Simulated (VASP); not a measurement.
Write the native input for VASP 6.6.1 that does the following.

```
Task                      : relaxation of the atoms
Functional                : PBE
Dispersion                : D3(BJ)
Potentials or basis       : VASP PAW PBE potentials, release 64 (Ru_pv, C)
Cutoff                    : 520 eV
k mesh                    : 16 × 16 × 1
Occupations               : gaussian, width 0.05 eV
Spin                      : no spin polarisation
Dipole correction         : yes
Atoms held fixed (from 0) : [0, 1]
Further INCAR settings    : ALGO = Normal; EDIFF = 1e-06; IBRION = 2; EDIFFG = -0.02; NSW = 100
```

The structure of Ru5C2 lies in POSCAR:

```
Ru5C2
1.0
    2.7060000000      0.0000000000      0.0000000000
   -1.3530000000      2.3434647426      0.0000000000
    0.0000000000      0.0000000000     26.7640000000
Ru C
5 2
Selective dynamics
Direct
    0.0000000000      0.0000000000      0.2989089822  F F F
    0.3333333333      0.6666666667      0.3789044986  F F F
    0.0000000000      0.0000000000      0.4589000149  T T T
    0.3333333333      0.6666666667      0.5388955313  T T T
    0.0000000000      0.0000000000      0.6188910477  T T T
    0.3333333333      0.6666666667      0.7010910178  T T T
    0.6666666667      0.3333333333      0.7010910178  T T T
```

The input as run:

INCAR

```
PREC = Accurate
ENCUT = 520
EDIFF = 1E-6
ISMEAR = 0
SIGMA = 0.05
LREAL = False
LASPH = True
NELM = 100
ALGO = Normal
ISIF = 2
LWAVE = False
LCHARG = False
LDIPOL = True
IDIPOL = 3
DIPOL = 0.5 0.5 0.528
GGA = PE
IVDW = 12
IBRION = 2
NSW = 100
EDIFFG = -0.02
```

KPOINTS

```
regular mesh
0
Gamma
  16 16 1
```

Potentials or basis: VASP PAW PBE potentials, release 64 (Ru_pv, C).

Launch:

```console
$ cat potpaw_PBE.64/Ru_pv/POTCAR potpaw_PBE.64/C/POTCAR > POTCAR
$ mpirun -np 1 vasp_std > vasp.out
```

Results of the run:

```json
{"Energy gained by relaxing": "13.9 meV/atom", "Ionic steps": "25", "Band gap on the k mesh": "zero (bands 39 and 40 overlap by 2.37 eV)", "Dispersion energy per atom": "-0.416 eV"}
```

Run time: 46 min on 1 thread of AMD EPYC 9R45 (Zen 5) (shared host), peak memory 0.36 GiB.
